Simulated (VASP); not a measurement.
Runs of VASP 6.6.1 on Au. The structure is that of space group Fd-3m (No. 227), or close to it. The cells are those of the table. This isn't the form of Au at room conditions, which is fcc.

| task | level | potentials or basis | cell | cutoff (eV) | gap on the mesh (eV) | pressure (GPa) |
| --- | --- | --- | --- | --- | --- | --- |
| single point | r2SCAN | VASP PAW PBE potentials, release 64 (Au) | a = 4.356 Å, angles 60.0°, 2 atoms | 550 | none | -2.3 |
| electric field gradients | PBEsol | VASP PAW PBE potentials, release 64 (Au) | a = 4.356 Å, angles 60.0°, 2 atoms | 400 | none | -3.9 |
| electric field gradients | r2SCAN | VASP PAW PBE potentials, release 64 (Au) | a = 4.297 Å, angles 60.0°, 2 atoms | 440 | none | 0.1 |
| single point | PBE | VASP PAW PBE potentials, release 64 (Au) | a = 4.356 Å, angles 60.0°, 2 atoms | 500 | none | -0.1 |
| electric field gradients | PBE | VASP PAW PBE potentials, release 64 (Au) | a = 4.356 Å, angles 60.0°, 2 atoms | 400 | none | -0.1 |
| single point | LDA | VASP PAW LDA potentials, release 64 (Au) | a = 4.356 Å, angles 60.0°, 2 atoms | 500 | none | (a) |
| single point | PBEsol | VASP PAW PBE potentials, release 64 (Au) | a = 4.356 Å, angles 60.0°, 2 atoms | 500 | none | -3.9 |

Alike in all rows: no spin polarisation; k mesh 10 × 10 × 10; smearing fermi-dirac 0.05 eV.

Question: Estimate the missing entries.

Answer: (a) -6.0.

Caveats: spin-orbit coupling is left out, which moves the levels of the heavy elements; the PAW data sets were made with another functional, which shifts forces and pressure a little (at least some runs); the cell stands under tension (at least some runs).

A k mesh can miss the band edges, and the runs leave out spin-orbit coupling on Au.

A gap of «none» marks levels without a gap at the run's occupations.

Cost: 7 timed runs behind this (inputs of 2 atoms) took 37 s to 4.7 min of wall time each (median 47 s), on one MPI rank of Intel Xeon 8259CL. Among them: LDA single point, 37 s; PBEsol single point, 47 s; PBE single point, 47 s; r2SCAN single point, 4 min. Launch command: `mpirun -np 1 vasp_std > vasp.out`. This isn't a like-for-like benchmark. The hosts were shared with other jobs.
